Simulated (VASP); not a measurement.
**Nb: single point with PBEsol**

Crystal: Nb.

```
Nb
1.0
    -1.63571    1.63571    1.63571
     1.63571   -1.63571    1.63571
     1.63571    1.63571   -1.63571
Nb
1
Direct
  0.00000 0.00000 0.00000
```

```yaml
Program: VASP 6.6.1
Task: single point
Functional: PBEsol
Potentials_or_basis: VASP PAW PBE potentials, release 64 (Nb_sv)
Cutoff: 500 eV
k_mesh: 9 × 9 × 9
Occupations: fermi-dirac, width 0.1 eV
Spin: no spin polarisation
```

```
Pressure               : -0.4 GPa
Band gap on the k mesh : zero (an odd number of electrons rules out a gap without spin polarisation)
```

Levels at points of the mesh, in eV from the Fermi level:
```
           k point  band 3  band 4  band 5  band 6  band 7  band 8  band 9  band 10
(0.00, 0.00, 0.00)  -29.53  -29.53   -6.07    0.31    0.31    0.31    3.32     3.32
```

Run time: 8.7 s on 1 thread of Intel(R) Xeon(R) Processor (Emerald Rapids), on a shared host, peak memory 0.13 GiB.

Caveat: the PAW data sets were made with another functional, which shifts forces and pressure a little.
